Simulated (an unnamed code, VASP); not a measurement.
# ReF3 in VASP and in the unnamed code

```
Re F
1.0
     3.96663    0.00000    0.00000
     0.00000    3.96663    0.00000
     0.00000    0.00000    3.96663
Re F
1 3
Direct
  0.00000 0.00000 0.00000
  0.50000 0.00000 0.00000
  0.00000 0.00000 0.50000
  0.00000 0.50000 0.00000
```

Alike in both runs: task single point; functional PBEsol; k mesh 8 × 8 × 8; occupations gaussian, width 0.05 eV; collinear spin.

|  | VASP | unnamed code |
| --- | --- | --- |
| version | VASP 6.6.1 | unnamed code |
| potentials or method | VASP PAW PBE potentials, release 64 (Re, F) | scalar-relativistic, plane waves, PAW |
| plane-wave cutoff (eV) | 520 | 420 |
| valence electrons in the cell | 28 | 36 |

|  | VASP | unnamed code | unnamed code less VASP |
| --- | --- | --- | --- |
| gap on the k mesh at the Fermi level (eV) | none | none | - |
| pressure (GPa) | 5.4 | 3.1 | -2.30 |
| net moment per atom (μB) | 0.29 | 0.20 | -0.090 |
| size of the moment on the site where the two differ most (μB) | 0.96 | 0.38 | -0.581 |

VASP's potentials were made for PBE, not for PBEsol. Site moments also hang on the region over which each program counts them. A gap of «none» marks a metal or a gap that the smearing closes. VASP's potentials hold 28 valence electrons a cell and the unnamed code's 36, so a difference there can come from the potentials and not from the codes.

Spin-orbit coupling is off throughout.

Cost of the runs:

|  | VASP | unnamed code |
| --- | --- | --- |
| wall time | not given | 4.5 s |
| run on | 1 core | 4 threads |
| processor | Intel Xeon 6975P-C (Granite Rapids) | not recorded |
| launch command | `mpirun -np 1 vasp_std > vasp.out` | `dft run input.yaml --threads 4 --pin off --max-ram 4096MiB --backend cpu --events-out ev --progress --plain --runs-dir out` |

Each run was timed once on a host shared with other jobs, which can slow it. A run may also have computed things that aren't shown. The unnamed code was a development build.
